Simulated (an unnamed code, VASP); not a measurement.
# MgSe in VASP and in the unnamed code

```xyz
2
Lattice="0.0000 2.9684 2.9684 2.9684 0.0000 2.9684 2.9684 2.9684 0.0000" Properties=species:S:1:pos:R:3 pbc="T T T"
Mg    0.0000    0.0000    0.0000
Se    1.4842    1.4842    1.4842
```

Alike in both runs: functional PBEsol; k mesh 8 × 8 × 8; occupations gaussian, width 0.02 eV; no spin polarisation.

The unnamed code relaxed the structure, and its values are those at the end. VASP's run is a single point on that final structure, the one shown.

|  | VASP | unnamed code |
| --- | --- | --- |
| version | VASP 6.6.1 | unnamed code |
| potentials or method | VASP PAW PBE potentials, release 64 (Mg, Se), cutoff 600 eV | scalar-relativistic, plane waves, PAW |
| valence electrons in the cell | 8 | 26 |

|  | VASP | unnamed code | unnamed code less VASP |
| --- | --- | --- | --- |
| gap on the k mesh at the Fermi level (eV) | 2.52 | 2.52 | -0.002 |
| least direct gap on the mesh (eV) | 2.52 | 2.52 | -0.002 |
| pressure (GPa) | 0.0 | 0.0 | 0.00 |

VASP's potentials were made for PBE, not for PBEsol, and the unnamed code warns of the same on its side. With one functional, cell and mesh, what is left measures potentials, basis and numerics. VASP's potentials hold 8 valence electrons a cell and the unnamed code's 26, so a difference there can come from the potentials and not from the codes.

Time and hardware:

|  | VASP | unnamed code |
| --- | --- | --- |
| wall time | not given | 1.2 s |
| run on | 1 core | 4 threads |
| processor | Intel Xeon 8259CL | AMD EPYC 9R45 (Zen 5) |
| launch command | `mpirun -np 1 vasp_std > vasp.out` | `dft run input.yaml --threads 4 --pin off --max-ram 10240MiB --backend cpu --events-out ev --progress --plain --runs-dir out` |

Each time is that of a single run on a shared host, so it is rough. The unnamed code's time covers its whole relaxation, of 4 steps. The unnamed code was a development build. These times show the scale of the cost.
